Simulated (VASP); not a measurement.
Here is a VASP 6.6.1 calculation.

File POSCAR:

```
MnSbSe2S
1.0
    0.0000000000      3.8280780000      0.0000000000
    6.3165800000     -1.9140390000      0.0000000000
    0.2124370000      0.0000000000     -9.5823070000
S Sb Se Mn
2 2 4 2
Direct
    0.3633600000      0.7267200000      0.9229000000
    0.6366400000      0.2732800000      0.0771000000
    0.2938500000      0.5877000000      0.3152400000
    0.7061500000      0.4123000000      0.6847600000
    0.0744200000      0.1488400000      0.7419900000
    0.9255800000      0.8511600000      0.2580100000
    0.3611000000      0.7222000000      0.5547700000
    0.6389000000      0.2778000000      0.4452300000
    0.0000000000      0.0000000000      0.5000000000
    0.0000000000      0.0000000000      0.0000000000
```

The input INCAR.step1:

```
  PREC = Accurate
  ENCUT = 520
  ISMEAR = -1
  SIGMA = 0.1
  LREAL = False
  LASPH = True
  NELM = 60
  NBANDS = 47
  GGA = PE
  ALGO = Normal
  EDIFF = 1E-4
  LWAVE = True
  LCHARG = False
```

File INCAR.step2:

```
  PREC = Accurate
  ENCUT = 520
  EDIFF = 1E-7
  ISMEAR = -1
  SIGMA = 0.1
  LREAL = False
  LASPH = True
  NELM = 60
  ALGO = Normal
  ISIF = 2
  LWAVE = False
  LCHARG = False
  METAGGA = R2SCAN
  LMIXTAU = True
  NBANDS = 47
  ISTART = 1
```

KPOINTS

```
Automatic mesh
0
Gamma
  5 5 2
```

Potentials or basis: VASP PAW PBE potentials, release 64 (S, Sb, Se, Mn_pv).

Launch:

```sh
$ cat potpaw_PBE.64/S/POTCAR potpaw_PBE.64/Sb/POTCAR potpaw_PBE.64/Se/POTCAR potpaw_PBE.64/Mn_pv/POTCAR > POTCAR
$ cp INCAR.step1 INCAR
$ mpirun -np 1 vasp_std > vasp.out
$ cp INCAR.step2 INCAR
$ mpirun -np 1 vasp_std > vasp.out
```

(1) Estimate the band gap on the k mesh.

(2) Estimate the pressure.

(3) What does it give for the largest force?

Results:

(1) zero (bands 36 and 37 overlap by 0.12 eV).

(2) -2.8 GPa.

(3) 2.912 eV/Å.

Caveat: the PAW data sets were made with another functional, which shifts forces and pressure a little; spin-orbit coupling is left out, which moves the levels of the heavy elements; the run has no spin polarisation; semilocal functionals often make such compounds metallic where correlation or magnetic order opens a gap, which also shifts bond lengths.

The r2SCAN single point behind this (10 atoms in its input) took 16 min on one MPI rank of Intel Xeon 6975P-C (Granite Rapids). The host was shared with other jobs.
